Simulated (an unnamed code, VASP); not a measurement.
Ca2Al2O: VASP beside the unnamed code

```
Ca Al O
1.0
     4.20975    0.00000    0.00000
     0.00000    4.20975    0.00000
     0.00000    0.00000    5.67060
Ca Al O
2 2 1
Direct
  0.00000 0.50000 0.50000
  0.50000 0.00000 0.50000
  0.50000 0.50000 0.19907
  0.50000 0.50000 0.80093
  0.00000 0.00000 0.00000
```

Change from the starting cell: species swapped into the LaMg2Si2 type (P4/mmm, No. 123).

Alike in both runs: task relaxation of cell and atoms; functional PBE; k mesh 4 × 4 × 4; occupations gaussian, width 0.1 eV; no spin polarisation.

```csv
,VASP,unnamed code
version,VASP 6.6.1,unnamed code
potentials or method,"VASP PAW PBE potentials, release 64 (Ca_sv, Al, O)","scalar-relativistic, plane waves, PAW"
plane-wave cutoff (eV),600,420
valence electrons in the cell,32,32
```

The unnamed code gave:

- gap on the k mesh at the Fermi level, each at its own relaxed structure (eV): none
- relaxed volume (Å³/atom): 27.37
- relaxed length of the cell vector where the two differ most in proportion (Å): 4.400

Q: What did VASP give for the same quantities?

A: gap on the k mesh at the Fermi level, each at its own relaxed structure (eV): none; relaxed volume (Å³/atom): 27.20; relaxed length of the cell vector where the two differ most in proportion (Å): 4.381.

A gap of «none» marks a metal or a gap that the smearing closes.

The k mesh is coarse, so the values compare programs but aren't converged. Noted on VASP's run: the volume moved by over 15 %.

How long it took:

- unnamed code: 62 s of wall time on 1 thread of an Intel Xeon at 2.5 GHz (Skylake/Cascade Lake), started by `dft run input.yaml --threads 1 --pin off --max-ram 2560MiB --backend cpu --events-out ev --progress --plain --runs-dir out`.

Each time is that of a single run on a shared host, so it is rough. The unnamed code's time covers its whole relaxation, of 10 steps. The unnamed code was a development build.
